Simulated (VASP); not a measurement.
The system is ScIr.

```
CELL_PARAMETERS angstrom
3.20600 0.00000 0.00000
0.00000 3.20600 0.00000
0.00000 0.00000 3.20600
ATOMIC_POSITIONS crystal
Sc 0.50934 0.49156 0.50921
Ir 0.98484 0.99816 0.00316
```

| Property | Result |
| --- | --- |
| Program | VASP 6.6.1 |
| Task | relaxation of the atoms |
| Functional | LDA |
| Potentials or basis | VASP PAW LDA potentials, release 64 (Sc_sv, Ir) |
| Cutoff | 450 eV |
| k mesh | 4 × 4 × 4, shifted |
| Occupations | methfessel-paxton, width 0.01 eV |
| Spin | no spin polarisation |

At the start: pressure -7.6 GPa; volume 16.48 Å³/atom.

Where does the relaxation end?

Over 3 steps the energy falls by 9.4 meV/atom at a fixed cell; space group P4mm (No. 99, to 0.1 Å) before, Pm-3m (No. 221, to 0.1 Å).

Step by step:
```
step  energy change (eV)  largest force (eV/Å)  pressure (GPa)
   1              0.0000                0.4489           -7.64
   2             -0.0144                0.2150           -7.94
   3             -0.0187                0.0028           -8.03
```

Final structure:
```xyz
2
Lattice="3.2060 0.0000 0.0000 0.0000 3.2060 0.0000 0.0000 0.0000 3.2060" Properties=species:S:1:pos:R:3 pbc="T T T"
Sc    1.5940    1.5865    1.6228
Ir    3.1964    3.1895    0.0198
```

Timing: the LDA relaxation behind this (2 atoms in its input) took 46 s (wall time) on one MPI rank of Intel Xeon 8481C. The command was `mpirun -np 1 vasp_std > vasp.out`. The host was shared with other jobs.
